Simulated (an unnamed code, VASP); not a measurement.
Sr: VASP beside the unnamed code

```
Sr
1.0
    -2.37874    2.37874    2.37874
     2.37874   -2.37874    2.37874
     2.37874    2.37874   -2.37874
Sr
1
Direct
  0.00000 0.00000 0.00000
```

Alike in both runs: functional PBE; k mesh 14 × 14 × 14; occupations gaussian, width 0.1 eV; no spin polarisation.

The unnamed code relaxed the structure, and its values are those at the end. VASP's run is a single point on that final structure, the one shown.

```csv
,VASP,unnamed code
version,VASP 6.6.1,unnamed code
potentials or method,"VASP PAW PBE potentials, release 64 (Sr_sv)","scalar-relativistic, plane waves, PAW"
plane-wave cutoff (eV),520,420
valence electrons in the cell,10,10
```

|  | VASP | unnamed code | unnamed code less VASP |
| --- | --- | --- | --- |
| gap on the k mesh at the Fermi level (eV) | none | none | - |
| pressure (GPa) | 0.0 | 0.0 | -0.01 |

A gap of «none» marks a metal or a gap that the smearing closes. The functional is the same, so the differences come from potentials, cutoffs and numerics.

Run times:

|  | VASP | unnamed code |
| --- | --- | --- |
| wall time | not given | 14 s |
| run on | 1 core | 1 thread |
| processor | Intel Xeon Platinum 8375C (Ice Lake) | Arm Neoverse V2 |
| launch command | `mpirun -np 1 vasp_std > vasp.out` | `dft run input.yaml --threads 1 --pin off --max-ram 2560MiB --backend cpu --events-out ev --progress --plain --runs-dir out` |

Each time is that of a single run on a host shared with other jobs, which can slow it. The unnamed code's time covers its whole relaxation, of 5 steps. The unnamed code was a development build.
